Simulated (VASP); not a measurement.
# SnS2 (P-3m1) in VASP: equation of state with PBE

Aim: the equation of state of SnS2 with PBE.

Everything below comes from runs of VASP 6.6.1. Logs are shortened: lines on timing, memory, paths and dates and some standing lists are left out, and cuts for length are marked.

### 1 The cell of the first run

Symmetry: P-3m1, No. 164, trigonal system. Conventional cell: a = 3.639 Å, b = 3.639 Å, c = 5.868 Å, α = 90.00°, β = 90.00°, γ = 120.00°. Within 3.4 Å of Sn (site symmetry -3m) lie 6 S at 2.56 Å. S (site symmetry 3m) has 3 Sn at 2.56 Å within 3.4 Å.

### 2 Equation of state, PBE

The input, POSCAR.step1:

```
SnS2
1.0
    3.5263806223      0.0000000000      0.0000000000
   -1.7631903111      3.0539352023      0.0000000000
    0.0000000000      0.0000000000      5.6863977718
Sn S
1 2
Direct
    0.0000000000      0.0000000000      0.0000000000
    0.6666666667      0.3333333333      0.7500000000
    0.3333333333      0.6666666667      0.2500000000
```

The input, POSCAR.step2:

```
SnS2
1.0
    3.5647138496      0.0000000000      0.0000000000
   -1.7823569248      3.0871327510      0.0000000000
    0.0000000000      0.0000000000      5.7482112859
Sn S
1 2
Direct
    0.0000000000      0.0000000000      0.0000000000
    0.6666666667      0.3333333333      0.7500000000
    0.3333333333      0.6666666667      0.2500000000
```

The input, POSCAR.step3:

```
SnS2
1.0
    3.6022399110      0.0000000000      0.0000000000
   -1.8011199555      3.1196312735      0.0000000000
    0.0000000000      0.0000000000      5.8087232200
Sn S
1 2
Direct
    0.0000000000      0.0000000000      0.0000000000
    0.6666666667      0.3333333333      0.7500000000
    0.3333333333      0.6666666667      0.2500000000
```

The input, POSCAR.step4:

```
SnS2
1.0
    3.6390000000      0.0000000000      0.0000000000
   -1.8195000000      3.1514664444      0.0000000000
    0.0000000000      0.0000000000      5.8680000000
Sn S
1 2
Direct
    0.0000000000      0.0000000000      0.0000000000
    0.6666666667      0.3333333333      0.7500000000
    0.3333333333      0.6666666667      0.2500000000
```

The input, POSCAR.step5:

```
SnS2
1.0
    3.6750320463      0.0000000000      0.0000000000
   -1.8375160232      3.1826711119      0.0000000000
    0.0000000000      0.0000000000      5.9261027886
Sn S
1 2
Direct
    0.0000000000      0.0000000000      0.0000000000
    0.6666666667      0.3333333333      0.7500000000
    0.3333333333      0.6666666667      0.2500000000
```

The input, POSCAR.step6:

```
SnS2
1.0
    3.7103710608      0.0000000000      0.0000000000
   -1.8551855304      3.2132755961      0.0000000000
    0.0000000000      0.0000000000      5.9830880420
Sn S
1 2
Direct
    0.0000000000      0.0000000000      0.0000000000
    0.6666666667      0.3333333333      0.7500000000
    0.3333333333      0.6666666667      0.2500000000
```

The input, POSCAR.step7:

```
SnS2
1.0
    3.7450494359      0.0000000000      0.0000000000
   -1.8725247179      3.2433079499      0.0000000000
    0.0000000000      0.0000000000      6.0390079938
Sn S
1 2
Direct
    0.0000000000      0.0000000000      0.0000000000
    0.6666666667      0.3333333333      0.7500000000
    0.3333333333      0.6666666667      0.2500000000
```

The input, INCAR:

```
GGA      = PE             # functional
ISMEAR   = 0              # smearing method
SIGMA    = 0.03           # smearing width, eV
LWAVE    = False          # write WAVECAR
LCHARG   = False          # write CHGCAR
ISIF     = 2              # what is computed and relaxed
NSW      = 0              # ionic steps
ENCUT    = 450            # plane-wave cutoff, eV
PREC     = Accurate       # precision mode
LASPH    = True           # aspherical terms in the spheres
LREAL    = False          # projectors in reciprocal space
ALGO     = Normal         # electronic algorithm
EDIFF    = 1E-7           # SCF threshold, eV
NELM     = 120            # most SCF steps
GGA_COMPAT= False        
EFERMI   = MIDGAP
```

The input, KPOINTS:

```
k-points
0
Gamma
  7 7 4
```

Potentials or basis: VASP PAW PBE potentials, release 64 (Sn_d_GW, S_GW).

On the command line:

```console
cat potpaw_PBE.64/Sn_d_GW/POTCAR potpaw_PBE.64/S_GW/POTCAR > POTCAR
cp POSCAR.step1 POSCAR
mpirun -np 1 vasp_std > vasp.out
cp POSCAR.step2 POSCAR
mpirun -np 1 vasp_std > vasp.out
cp POSCAR.step3 POSCAR
mpirun -np 1 vasp_std > vasp.out
cp POSCAR.step4 POSCAR
mpirun -np 1 vasp_std > vasp.out
cp POSCAR.step5 POSCAR
mpirun -np 1 vasp_std > vasp.out
cp POSCAR.step6 POSCAR
mpirun -np 1 vasp_std > vasp.out
cp POSCAR.step7 POSCAR
mpirun -np 1 vasp_std > vasp.out
```

OUTCAR:

```text
GGA = PE
   ISMEAR = 0
   ISIF = 2
   NSW = 0
   ENCUT = 450
   PREC = Accurate
   LASPH = True
   LREAL = False
   EDIFF = 1E-7
   NELM = 120
   EFERMI = MIDGAP

 Found     28 irreducible k-points:

 Following reciprocal coordinates:
            Coordinates               Weight
  0.000000  0.000000  0.000000      1.000000
  0.142857  0.000000  0.000000      6.000000
  0.285714 -0.000000  0.000000      6.000000
  0.428571  0.000000  0.000000      6.000000
  0.142857  0.142857  0.000000      6.000000
  0.285714  0.142857  0.000000     12.000000
   k-points           NKPTS =     28   k-points in BZ     NKDIM =     28   number of bands    NBANDS=     17
   number of dos      NEDOS =    301   number of ions     NIONS =      3
   total plane-waves  NPLWV =  32928
   dimension x,y,z NGX =    28 NGY =   28 NGZ =   42
   dimension x,y,z NGXF=    56 NGYF=   56 NGZF=   84
   ions per type =               1   2
   NGX,Y,Z   is equivalent  to a cutoff of  12.43, 12.43, 11.56 a.u.
   NGXF,Y,Z  is equivalent  to a cutoff of  24.86, 24.86, 23.12 a.u.
 SYSTEM =  unknown system
   PREC   = accura    normal or accurate (medium, high low for compatibility)
   ISTART =      0    job   : 0-new  1-cont  2-samecut
   ICHARG =      2    charge: 1-file 2-atom 10-const
   ISPIN  =      1    spin polarized calculation?
   LNONCOLLINEAR =      F non collinear calculations
   LSORBIT =      F    spin-orbit coupling
   LASPH  =      T    aspherical Exc in radial PAW
   ENCUT  =  450.0 eV  33.07 Ry    5.75 a.u.   6.48  6.48 10.45*2*pi/ulx,y,z
   NELM   =    120;   NELMIN=  2; NELMDL=  0     # of ELM steps
   EDIFF  = 0.1E-06   stopping-criterion for ELM
   LREAL  =      F    real-space projection
   EDIFFG = 0.1E-05   stopping-criterion for IOM
   NSW    =      0    number of steps for IOM
   IBRION =     -1    ionic relax: 0-MD 1-quasi-New 2-CG
   NFREE  =      0    steps in history (QN), initial steepest desc. (CG)
   ISIF   =      2    stress and relaxation
   ISYM   =      2    0-nonsym 1-usesym 2-fastsym
   POTIM  = 0.5000    time-step for ionic-motion
   TEBEG  =    0.0;   TEEND  =   0.0 temperature during run

   SCALEE = 1.0000    scale energy and forces
   PSTRESS=    0.0 pullay stress
   NELECT =      26.0000    total number of electrons
   NUPDOWN=      -1.0000    fix difference up-down
   EMIN   =  10.00;   EMAX   =-10.00  energy-range for DOS
   EFERMI =   0.00;   METHOD = MIDGAP
   ISMEAR =     0;   SIGMA  =   0.03  broadening in eV -4-tet -1-fermi 0-gaus
   EFERMI_NEDOS =   21; number of points for ismear=-14 and -15
   IALGO  =     38    algorithm
   IMIX   =      4    mixing-type and parameters
     AMIX     =   0.40;   BMIX     =  1.00
     AMIX_MAG =   1.60;   BMIX_MAG =  1.00
  volume/ion in A,a.u.               =      24.45       165.00
  Fermi-wavevector in a.u.,A,eV,Ry     =   1.158587  2.189413 18.263440  1.342325
  Thomas-Fermi vector in A             =   2.295188
   LORBIT       =      0    0 simple, 1 ext, 2 COOP (PROOUT), +10 PAW based schemes
   GGA     = PE    functional components
   LHFCALC =     F    Hartree Fock is set to
   AEXX    =    0.0000 exact exchange contribution
   IVDW    =     0    specifies the selected vdW correction
   LEPSILON=     F    determine dielectric tensor
   LRPA    =     F    only Hartree local field effects (RPA)

   CSHIFT  =0.1000    complex shift for real part using Kramers Kronig

   OMEGAMAX=  -1.0    maximum frequency
 non-spin polarized calculation
 Gauss-broadening in eV      SIGMA  =   0.03
  energy-cutoff  :      450.00
  volume of cell :       73.35
 maximum number of plane-waves:      1629
 NGX is ok and might be reduce to    28
   NGX = 13   NGY = 13   NGZ = 21

 number of electron      26.0000000 magnetization

 Free energy of the ion-electron system (eV)
  ---------------------------------------------------
  ext. energy  EPLUGINS =         0.00000000
  ---------------------------------------------------
  free energy    TOTEN  =       -13.15818925 eV

  energy without entropy =      -13.15818925  energy(sigma->0) =      -13.15818925

 E-fermi :   3.6215     XC(G=0):  -9.3130

 val. band max:        2.9780399947   @ k =   0.0000   0.0000   0.0000
 cond. band min:       4.2649239680   @ k =   0.0000   0.4286   0.2500
 fundamental gap:      1.2868839733
 Fermi energy:         3.6214819814

 k-point     1 :       0.0000    0.0000    0.0000
  band No.  band energies     occupation
      1     -17.9273      2.00000
      2     -17.9273      2.00000
      3     -17.8993      2.00000
      4     -17.8788      2.00000
      5     -17.8788      2.00000
      6     -10.2593      2.00000
      7      -8.4963      2.00000
      8      -2.4639      2.00000
      9       2.4117      2.00000
     10       2.4117      2.00000
     11       2.6497      2.00000
     12       2.6497      2.00000
     13       2.9780      2.00000
     14       4.4667      0.00000
     15       6.5487      0.00000
     16       8.2253      0.00000
     17       8.2253      0.00000

 k-point     2 :       0.1429    0.0000    0.0000
  band No.  band energies     occupation
      1     -17.9357      2.00000
      2     -17.9182      2.00000
      3     -17.8929      2.00000
      4     -17.8845      2.00000
      5     -17.8785      2.00000
      6     -10.0563      2.00000
      7      -8.3703      2.00000
      8      -2.4497      2.00000
      9       1.0097      2.00000
     10       1.8505      2.00000
     11       1.9175      2.00000
     12       2.8524      2.00000
     13       2.9714      2.00000
     14       5.3346      0.00000
     15       7.2484      0.00000
     16       8.0360      0.00000
     17       8.5500      0.00000

 k-point     3 :       0.2857   -0.0000    0.0000
  band No.  band energies     occupation
      1     -17.9586      2.00000
      2     -17.9042      2.00000
      3     -17.8986      2.00000
      4     -17.8733      2.00000
      5     -17.8710      2.00000
      6      -9.4913      2.00000
      7      -8.1044      2.00000
      8      -2.7519      2.00000
      9      -0.3534      2.00000
     10       0.7889      2.00000
     11       1.1658      2.00000
     12       2.7350      2.00000
     13       2.8230      2.00000
     14       5.1184      0.00000
     15       7.4822      0.00000
     16       8.9110      0.00000
     17       9.8521      0.00000

 k-point     4 :       0.4286    0.0000    0.0000
  band No.  band energies     occupation
      1     -17.9786      2.00000
      2     -17.9067      2.00000
      3     -17.9014      2.00000
      4     -17.8589      2.00000
      5     -17.8565      2.00000
      6      -8.7809      2.00000
      7      -8.0263      2.00000
      8      -3.4674      2.00000
      9      -0.8949      2.00000
     10       0.4905      2.00000
     11       0.7549      2.00000
     12       2.2215      2.00000
     13       2.7304      2.00000
     14       4.5897      0.00000
     15       7.3867      0.00000
     16       8.8980      0.00000
     17       9.0725      0.00000

 k-point     5 :       0.1429    0.1429    0.0000
  band No.  band energies     occupation
      1     -17.9470      2.00000
      2     -17.9126      2.00000
      3     -17.8915      2.00000
      4     -17.8848      2.00000
      5     -17.8710      2.00000
      6      -9.6701      2.00000
      7      -8.1708      2.00000
      8      -2.5894      2.00000
      9       0.2209      2.00000
     10       0.3786      2.00000
     11       2.0382      2.00000
     12       2.1607      2.00000
     13       2.9388      2.00000
     14       5.5027      0.00000
     15       8.1061      0.00000
     16       8.1991      0.00000
     17       9.0324      0.00000

 k-point     6 :       0.2857    0.1429    0.0000
  band No.  band energies     occupation
      1     -17.9631      2.00000
      2     -17.9103      2.00000
      3     -17.8982      2.00000
      4     -17.8744      2.00000
      5     -17.8574      2.00000
      6      -9.0059      2.00000
      7      -7.9841      2.00000
      8      -3.2208      2.00000
      9      -0.5833      2.00000
     10       0.1255      2.00000
     11       1.0028      2.00000
     12       1.9683      2.00000
     13       2.5902      2.00000
     14       5.0584      0.00000
     15       8.3244      0.00000
     16       8.9015      0.00000
     17       9.6819      0.00000

 [... further k-points ...]

------------------------ aborting loop because EDIFF is reached ----------------------------------------

  FORCE on cell =-STRESS in cart. coord.  units (eV):
  Direction    XX          YY          ZZ          XY          YZ          ZX
  --------------------------------------------------------------------------------------
  -------------------------------------------------------------------------------------
  Total       -1.0656141     -1.0656141     -0.9749286     -0.0000000      0.0000000     -0.0000000
  in kB      -23.2755104    -23.2755104    -21.2947254     -0.0000000      0.0000000     -0.0000000
  external PRESSURE =     -22.6152487 kB  Pullay stress =       0.0000000 kB

 VOLUME and BASIS-vectors are now :
 -----------------------------------------------------------------------------
  energy-cutoff  :      450.00
  volume of cell :       73.35
      direct lattice vectors                 reciprocal lattice vectors
     3.745049436  0.000000000  0.000000000     0.267019172  0.154163591  0.000000000
    -1.872524718  3.243307950  0.000000000     0.000000000  0.308327182  0.000000000
     0.000000000  0.000000000  6.039007994     0.000000000  0.000000000  0.165590110

 POSITION                                       TOTAL-FORCE (eV/Angst)
 -----------------------------------------------------------------------------------
      0.00000      0.00000      0.00000         0.000000     -0.000000      0.000000
      1.87252      1.08110      4.52926        -0.000000      0.000000      0.505310
     -0.00000      2.16221      1.50975         0.000000     -0.000000     -0.505310
 -----------------------------------------------------------------------------------
    total drift:                               -0.000000     -0.000000     -0.000000

  FREE ENERGIE OF THE ION-ELECTRON SYSTEM (eV)
  ---------------------------------------------------
  free  energy   TOTEN  =       -13.1581892514 eV

  energy  without entropy=      -13.1581892514  energy(sigma->0) =      -13.15818925
```

Wall time 3.7 min (1 thread of Intel Xeon Platinum 8488C (Sapphire Rapids), shared host); peak memory 0.2 GiB.

What came out:

| Item | Value |
| --- | --- |
| Equilibrium volume | 23.65 Å³/atom |
| Bulk modulus at fixed shape and positions | 72 GPa |
| Pressure derivative of the bulk modulus | 4.7 |

Energy against volume, from the lowest point:
```
volume (Å³/atom)  energy (meV/atom)
          20.413             130.82
          21.086              77.06
          21.759              39.34
          22.432              15.25
          23.105               2.72
          23.778               0.00
          24.451               5.59
```

Caveat: the cell was scaled at fixed shape and fractional positions, which overstates the stiffness of a crystal with free parameters, most of all of layers and chains; spin-orbit coupling is left out, which moves the levels of the heavy elements; this functional lacks dispersion, which binds the layers, so the pressure and a relaxed spacing across them are unreliable.
